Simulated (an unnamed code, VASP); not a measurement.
**ZnSnN2 in VASP and in the unnamed code**

```
Zn Sn N
1.0
     3.58940    0.00000    0.00000
    -1.79470    3.10852    0.00000
     0.00000    0.00000    5.21965
Zn Sn N
1 1 2
Direct
  0.33333 0.66667 0.97780
  0.66667 0.33333 0.50303
  0.33333 0.66667 0.37652
  0.66667 0.33333 0.89265
```

Change from the starting cell: epitaxial xy strain +5.9%.

Alike in both runs: task single point; functional r2SCAN; k mesh 12 × 12 × 6; occupations fermi-dirac, width 0.02 eV; no spin polarisation.

```csv
,VASP,unnamed code
version,VASP 6.6.1,unnamed code
potentials or method,"VASP PAW PBE potentials, release 64 (Zn, Sn_d, N)","plane waves, PAW"
plane-wave cutoff (eV),520,500
valence electrons in the cell,36,36
```

The unnamed code gave:

| Property | Result |
| --- | --- |
| pressure (GPa) | -9.4 |
| traceless stress, the component that is largest in VASP (GPa) | 9.42 |
| rms of the force components (eV/Å) | 0.004 |

Question: Which values does VASP return?

Answer: Pressure (GPa): -9.1; traceless stress, the component that is largest in VASP (GPa): 9.59; rms of the force components (eV/Å): 0.016.

VASP's potentials were made for PBE, not for r2SCAN. Atom by atom the forces differ by 0.018 eV/Å (rms over components). With one functional, cell and mesh, what is left measures potentials, basis and numerics.
